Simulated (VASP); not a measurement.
# SnGeH in VASP: a series of runs

The runs below take SnGeH through single point, with PBE+D3(BJ).

Everything below comes from runs of VASP 6.6.1. Logs are shortened: lines on timing, memory, paths and dates and some standing lists are left out, and cuts for length are marked.

## 1. The cell of the first run

The cell holds a slab with vacuum, 3 atoms: a = 4.338 Å, b = 4.338 Å, c = 18.177 Å, α = 90.00°, β = 90.00°, γ = 120.00°.

## 2. Single point, PBE+D3(BJ), collinear spin

INCAR reads:

```
ALGO = Normal ; DIPOL = 0.5 0.5 0.311
EDIFF = 1E-6 ; ENCUT = 410
GGA = PE ; GGA_COMPAT = False
IDIPOL = 3 ; ISIF = 2
ISMEAR = 0 ; ISPIN = 2
IVDW = 12 ; LASPH = True
LCHARG = False ; LDIPOL = True
LORBIT = 11 ; LREAL = False
LWAVE = False ; MAGMOM = 0 0 1
NBANDS = 26 ; NELM = 200
NELMDL = -8 ; PREC = Accurate
SIGMA = 0.05
```

KPOINTS reads:

```
k-points
0
Gamma
  6 6 1
```

POSCAR reads:

```
SnGeH
1.0
    4.3384064002      0.0000000000      0.0000000000
   -2.1692032001      3.7571701546      0.0000000000
    0.0000000000      0.0000000000     18.1770937328
Ge Sn H
1 1 1
Direct
    0.3333333333      0.6666666667      0.2628084447
    0.6666666667      0.3333333333      0.2200571807
    0.3333333333      1.5555555556      0.4498570483
```

Potentials or basis: VASP PAW PBE potentials, release 64 (Ge_d, Sn_d, H).

The run is started by

```
$ cat potpaw_PBE.64/Ge_d/POTCAR potpaw_PBE.64/Sn_d/POTCAR potpaw_PBE.64/H/POTCAR > POTCAR
$ mpirun -np 1 vasp_std > vasp.out
```

OUTCAR:

```text
EDIFF = 1E-6
   ENCUT = 410
   GGA = PE
   ISIF = 2
   ISMEAR = 0
   ISPIN = 2
   IVDW = 12
   LASPH = True
   LORBIT = 11
   LREAL = False
   NELM = 200
   NELMDL = -8
   PREC = Accurate
 IVDW          = 12

 ion  position               nearest neighbor table
   1  0.333  0.667  0.263-   2 2.62   2 2.62   2 2.62
   2  0.667  0.333  0.220-   1 2.62   1 2.62   1 2.62
   3  0.333  0.556  0.450-

  LATTYP: Found a hexagonal cell.
 ALAT       =     4.3384064002
 C/A-ratio  =     4.1898088966

  Lattice vectors:

 A1 = (   4.3384064002,   0.0000000000,   0.0000000000)
 A2 = (  -2.1692032001,   3.7571701546,   0.0000000000)
 A3 = (   0.0000000000,   0.0000000000,  18.1770937328)

Analysis of symmetry for initial positions (statically):
=====================================================================
 Subroutine PRICEL returns:
 Original cell was already a primitive cell.

 Routine SETGRP: Setting up the symmetry group for a
 hexagonal supercell.

 Subroutine GETGRP returns: Found  1 space group operations
 (whereof  1 operations were pure point group operations)
 out of a pool of 24 trial point group operations.

The static configuration has the point symmetry C_1 .

Analysis of symmetry for dynamics (positions and initial velocities):
=====================================================================
 Subroutine PRICEL returns:
 Original cell was already a primitive cell.

 Routine SETGRP: Setting up the symmetry group for a
 hexagonal supercell.

 Subroutine GETGRP returns: Found  1 space group operations
 (whereof  1 operations were pure point group operations)
 out of a pool of 24 trial point group operations.

The dynamic configuration has the point symmetry C_1 .

Analysis of structural, dynamic, and magnetic symmetry:
=====================================================================
 Subroutine PRICEL returns:
 Original cell was already a primitive cell.

 Routine SETGRP: Setting up the symmetry group for a
 hexagonal supercell.

 Subroutine GETGRP returns: Found  1 space group operations
 (whereof  1 operations were pure point group operations)
 out of a pool of 24 trial point group operations.

The overall configuration has the point symmetry C_1 .

 Subroutine INISYM returns: Found  1 space group operations
 (whereof  1 operations are pure point group operations),
 and found     1 'primitive' translations

----------------------------------------------------------------------------------------

                                     Primitive cell

  volume of cell :     296.2890

  direct lattice vectors                    reciprocal lattice vectors
     4.338406400  0.000000000  0.000000000     0.230499383  0.133078881  0.000000000
    -2.169203200  3.757170155  0.000000000     0.000000000  0.266157762  0.000000000
     0.000000000  0.000000000 18.177093733     0.000000000  0.000000000  0.055014295

  length of vectors
     4.338406400  4.338406400 18.177093733     0.266157762  0.266157762  0.055014295

  position of ions in fractional coordinates (direct lattice)
     0.333333333  0.666666667  0.262808445
     0.666666667  0.333333333  0.220057181
     0.333333333  0.555555556  0.449857048

  ion indices of the primitive-cell ions
   primitive index   ion index
                 1           1
                 2           2
                 3           3

----------------------------------------------------------------------------------------

 KPOINTS: k-points

Automatic generation of k-mesh.
 Grid dimensions read from file:
 generate k-points for:    6    6    1

 Generating k-lattice:

  Cartesian coordinates                     Fractional coordinates (reciprocal lattice)
     0.038416564  0.022179814  0.000000000     0.166666667  0.000000000  0.000000000
     0.000000000  0.044359627  0.000000000     0.000000000  0.166666667  0.000000000
     0.000000000  0.000000000  0.055014295     0.000000000  0.000000000  1.000000000

  Length of vectors
     0.044359627  0.044359627  0.055014295

  Shift w.r.t. Gamma in fractional coordinates (k-lattice)
     0.000000000  0.000000000  0.000000000

 Subroutine IBZKPT returns following result:
 ===========================================

 Found     20 irreducible k-points:

 Following reciprocal coordinates:
            Coordinates               Weight
  0.000000  0.000000  0.000000      1.000000
  0.166667  0.000000  0.000000      2.000000
  0.000000  0.166667  0.000000      2.000000
 -0.166667  0.166667  0.000000      2.000000
  0.333333  0.000000  0.000000      2.000000
  0.000000  0.333333  0.000000      2.000000
[... 12 lines left out ...]
  0.500000 -0.166667  0.000000      2.000000
  0.333333  0.333333  0.000000      2.000000
   k-points           NKPTS =     20   k-points in BZ     NKDIM =     20   number of bands    NBANDS=     26
   number of dos      NEDOS =    301   number of ions     NIONS =      3
   total plane-waves  NPLWV = 108000
   dimension x,y,z NGX =    30 NGY =   30 NGZ =  120
   dimension x,y,z NGXF=    60 NGYF=   60 NGZF=  240
   ions per type =               1   1   1
   NGX,Y,Z   is equivalent  to a cutoff of  11.50, 11.50, 10.98 a.u.
   NGXF,Y,Z  is equivalent  to a cutoff of  22.99, 22.99, 21.95 a.u.
 SYSTEM =  unknown system
   PREC   = accura    normal or accurate (medium, high low for compatibility)
   ISTART =      0    job   : 0-new  1-cont  2-samecut
   ICHARG =      2    charge: 1-file 2-atom 10-const
   ISPIN  =      2    spin polarized calculation?
   LNONCOLLINEAR =      F non collinear calculations
   LSORBIT =      F    spin-orbit coupling
   LASPH  =      T    aspherical Exc in radial PAW
   ENCUT  =  410.0 eV  30.13 Ry    5.49 a.u.   7.16  7.16 30.01*2*pi/ulx,y,z
   NELM   =    200;   NELMIN=  2; NELMDL= -8     # of ELM steps
   EDIFF  = 0.1E-05   stopping-criterion for ELM
   LREAL  =      F    real-space projection
   EDIFFG = 0.1E-04   stopping-criterion for IOM
   NSW    =      0    number of steps for IOM
   IBRION =     -1    ionic relax: 0-MD 1-quasi-New 2-CG
   NFREE  =      0    steps in history (QN), initial steepest desc. (CG)
   ISIF   =      2    stress and relaxation
   ISYM   =      2    0-nonsym 1-usesym 2-fastsym
   POTIM  = 0.5000    time-step for ionic-motion
   TEBEG  =    0.0;   TEEND  =   0.0 temperature during run
   PSTRESS=    0.0 pullay stress
   NELECT =      29.0000    total number of electrons
   NUPDOWN=      -1.0000    fix difference up-down
   EMIN   =  10.00;   EMAX   =-10.00  energy-range for DOS
   EFERMI =   0.00;   METHOD = LEGACY
   ISMEAR =     0;   SIGMA  =   0.05  broadening in eV -4-tet -1-fermi 0-gaus
   EFERMI_NEDOS =   21; number of points for ismear=-14 and -15
   IALGO  =     38    algorithm
   IMIX   =      4    mixing-type and parameters
     AMIX     =   0.40;   BMIX     =  1.00
     AMIX_MAG =   1.60;   BMIX_MAG =  1.00
  volume/ion in A,a.u.               =      98.76       666.49
  Fermi-wavevector in a.u.,A,eV,Ry     =   0.754459  1.425721  7.744550  0.569208
  Thomas-Fermi vector in A             =   1.852131
   LORBIT       =     11    0 simple, 1 ext, 2 COOP (PROOUT), +10 PAW based schemes
   GGA     = PE    functional components
   LHFCALC =     F    Hartree Fock is set to
   AEXX    =    0.0000 exact exchange contribution
   IVDW    =    12    specifies the selected vdW correction
   LEPSILON=     F    determine dielectric tensor
   LRPA    =     F    only Hartree local field effects (RPA)
 spin polarized calculation
 Gauss-broadening in eV      SIGMA  =   0.05
  energy-cutoff  :      410.00
  volume of cell :      296.29
 maximum number of plane-waves:      5608
 NGX is ok and might be reduce to    30
   NGX = 15   NGY = 15   NGZ = 61

 dipolmoment           0.000000      0.000000     -0.001987 electrons x Angstroem

 number of electron      28.9999999 magnetization       0.9997490

 dipolmoment           0.000000      0.000000      0.030813 electrons x Angstroem

 Free energy of the ion-electron system (eV)
  ---------------------------------------------------
  ext. energy  EPLUGINS =         0.00000000
  ---------------------------------------------------
  free energy    TOTEN  =        -8.49091079 eV

  energy without entropy =       -8.48994606  energy(sigma->0) =       -8.49042843

 E-fermi :  -2.4513     XC(G=0):  -2.8419

 val. band max:       -2.4865037311   @ k =   0.3333   0.3333   0.0000
 cond. band min:      -2.4158084162   @ k =   0.3333   0.3333   0.0000
 fundamental gap:      0.0706953149
 Fermi energy:        -2.4513219135

 spin component 1

 k-point     1 :       0.0000    0.0000    0.0000
  band No.  band energies     occupation
      1     -26.7673      1.00000
      2     -26.7517      1.00000
      3     -26.7516      1.00000
      4     -26.7068      1.00000
      5     -26.7067      1.00000
      6     -23.8045      1.00000
[... 18 lines left out ...]
     25       4.9997      0.00000
     26       5.9031      0.00000

 k-point     2 :       0.1667    0.0000    0.0000
  band No.  band energies     occupation
      1     -26.7677      1.00000
      2     -26.7517      1.00000
      3     -26.7515      1.00000
      4     -26.7068      1.00000
      5     -26.7067      1.00000
      6     -23.8009      1.00000
[... 18 lines left out ...]
     25       5.5468      0.00000
     26       5.9680      0.00000

 k-point     3 :       0.0000    0.1667    0.0000
  band No.  band energies     occupation
      1     -26.7677      1.00000
      2     -26.7517      1.00000
      3     -26.7515      1.00000
      4     -26.7067      1.00000
      5     -26.7067      1.00000
      6     -23.8009      1.00000
[... 456 lines left out ...]
 k-point    19 :       0.5000   -0.1667    0.0000
  band No.  band energies     occupation
      1     -26.7686      1.00000
      2     -26.7518      1.00000
      3     -26.7509      1.00000
      4     -26.7093      1.00000
      5     -26.7041      1.00000
      6     -23.7888      1.00000
[... 18 lines left out ...]
     25       5.0233      0.00000
     26       5.3244      0.00000

 k-point    20 :       0.3333    0.3333    0.0000
  band No.  band energies     occupation
      1     -26.7688      1.00000
      2     -26.7518      1.00000
      3     -26.7508      1.00000
      4     -26.7106      1.00000
      5     -26.7028      1.00000
      6     -23.7860      1.00000
[... 18 lines left out ...]
     25       4.9086      0.00000
     26       5.0618      0.00000
 Fermi energy:        -2.4513219135

 spin component 2

 k-point     1 :       0.0000    0.0000    0.0000
  band No.  band energies     occupation
      1     -26.7720      1.00000
      2     -26.7550      1.00000
      3     -26.7546      1.00000
      4     -26.7052      1.00000
      5     -26.7047      1.00000
      6     -23.7960      1.00000
[... 18 lines left out ...]
     25       5.6785      0.00000
     26       6.4023      0.00000

 k-point     2 :       0.1667    0.0000    0.0000
  band No.  band energies     occupation
      1     -26.7723      1.00000
      2     -26.7550      1.00000
      3     -26.7545      1.00000
      4     -26.7052      1.00000
      5     -26.7046      1.00000
      6     -23.7923      1.00000
[... 18 lines left out ...]
     25       5.8239      0.00000
     26       6.0461      0.00000

 k-point     3 :       0.0000    0.1667    0.0000
  band No.  band energies     occupation
      1     -26.7723      1.00000
      2     -26.7550      1.00000
      3     -26.7544      1.00000
      4     -26.7052      1.00000
      5     -26.7047      1.00000
      6     -23.7923      1.00000
[... 456 lines left out ...]
 k-point    19 :       0.5000   -0.1667    0.0000
  band No.  band energies     occupation
      1     -26.7732      1.00000
      2     -26.7550      1.00000
      3     -26.7539      1.00000
      4     -26.7076      1.00000
      5     -26.7023      1.00000
      6     -23.7802      1.00000
[... 18 lines left out ...]
     25       5.5529      0.00000
     26       5.7637      0.00000

 k-point    20 :       0.3333    0.3333    0.0000
  band No.  band energies     occupation
      1     -26.7734      1.00000
      2     -26.7550      1.00000
      3     -26.7538      1.00000
      4     -26.7090      1.00000
      5     -26.7010      1.00000
      6     -23.7773      1.00000
[... 18 lines left out ...]
     25       5.3190      0.00000
     26       5.4946      0.00000

------------------------ aborting loop because EDIFF is reached ----------------------------------------

 vacuum level on the upper side and lower side of the slab       (xc-potential included)         0.036        -0.285

 Edisp (eV)   -0.34402

 E8    (eV) :    -0.1640

  FORCE on cell =-STRESS in cart. coord.  units (eV):
  Direction    XX          YY          ZZ          XY          YZ          ZX
  --------------------------------------------------------------------------------------
  -------------------------------------------------------------------------------------
  Total      -0.09703    -0.12781    -0.29669    -0.00954     0.02253    -0.01452
  in kB      -0.52471    -0.69112    -1.60437    -0.05161     0.12181    -0.07853
  external pressure =       -0.94 kB  Pullay stress =        0.00 kB

 VOLUME and BASIS-vectors are now :
 -----------------------------------------------------------------------------
  energy-cutoff  :      410.00
  volume of cell :      296.29
      direct lattice vectors                 reciprocal lattice vectors
     4.338406400  0.000000000  0.000000000     0.230499383  0.133078881  0.000000000
    -2.169203200  3.757170155  0.000000000     0.000000000  0.266157762  0.000000000
     0.000000000  0.000000000 18.177093733     0.000000000  0.000000000  0.055014295

 POSITION                                       TOTAL-FORCE (eV/Angst)
 -----------------------------------------------------------------------------------
     -0.00000      2.50478      4.77709        -0.004812      0.005555      0.065864
      2.16920      1.25239      4.00000         0.007370     -0.009869     -0.008637
      0.24102      2.08732      8.17709        -0.002557      0.004314     -0.057227
 -----------------------------------------------------------------------------------
    total drift:                                0.000023     -0.000038      0.000090

  FREE ENERGIE OF THE ION-ELECTRON SYSTEM (eV)
  ---------------------------------------------------
  free  energy   TOTEN  =        -8.8349322580 eV

  energy  without entropy=       -8.8339675291  energy(sigma->0) =       -8.83444989

 vacuum level on the upper side and lower side of the slab         1.936         1.577

 total charge

# of ion       s       p       d       tot
------------------------------------------
    1        1.197   1.103   9.988  12.287
    2        1.204   1.108   9.970  12.282
    3        0.380   0.000   0.000   0.380
--------------------------------------------------
tot          2.781   2.210  19.958  24.949

 magnetization (x)

# of ion       s       p       d       tot
------------------------------------------
    1        0.002  -0.012   0.001  -0.010
    2        0.003   0.021  -0.000   0.024
    3        0.377   0.000   0.000   0.377
--------------------------------------------------
tot          0.381   0.009   0.000   0.391
```

Run time: 10 min. Hardware: 1 thread of AMD EPYC 9755, shared host; peak memory 0.47 GiB.

Results:

```yaml
Free_energy: -8.8349 eV
Largest_force: 0.066 eV/Å
Band_gap_on_the_k_mesh: 0.07 eV
Net_moment: 1.00 μB per cell
Site_moments: Ge -0.01; Sn +0.02; H +0.38 μB
Valence_electrons_inside_the_program's_atomic_spheres: Ge 12.29; Sn 12.28; H 0.38
Dispersion_energy_per_atom: -0.115 eV
```

Forces in eV/Å, atoms in the order of the input:
```
Ge  -0.005  0.006  0.066
Sn   0.007 -0.010 -0.009
H   -0.003  0.004 -0.057
```

Levels at points of the mesh, in eV from the valence-band top:
Spin up:
| k point | band 12 | band 13 | band 14 | band 15 | band 16 | band 17 | band 18 | band 19 |
| --- | --- | --- | --- | --- | --- | --- | --- | --- |
| (0.00, 0.00, 0.00) | -3.64 | -3.00 | -0.28 | -0.28 | 0.41 | 2.31 | 3.64 | 3.64 |
| (0.50, 0.00, 0.00) | -6.62 | -3.05 | -1.66 | -1.02 | 0.66 | 1.65 | 4.62 | 5.22 |
| (0.00, 0.50, 0.00) | -6.62 | -3.05 | -1.66 | -1.00 | 0.64 | 1.65 | 4.74 | 5.13 |
| (0.50, 0.50, 0.00) | -6.62 | -3.04 | -1.66 | -1.04 | 0.68 | 1.65 | 4.55 | 5.31 |
Spin down:
```
           k point  band 10  band 11  band 12  band 13  band 14  band 15  band 16  band 17  band 18  band 19
(0.00, 0.00, 0.00)   -21.19   -10.23    -3.34    -0.27    -0.27     0.33     1.61     2.94     3.65     3.66
(0.50, 0.00, 0.00)   -21.17    -8.52    -6.61    -1.66    -1.09     0.60     1.61     3.33     5.03     5.70
(0.00, 0.50, 0.00)   -21.17    -8.52    -6.60    -1.66    -1.10     0.62     1.62     3.25     5.17     5.67
(0.50, 0.50, 0.00)   -21.17    -8.51    -6.61    -1.66    -1.08     0.58     1.62     3.37     4.92     5.79
```

Caveat: spin-orbit coupling is left out, which moves the levels of the heavy elements.

(Continued in part 2 of 2.)
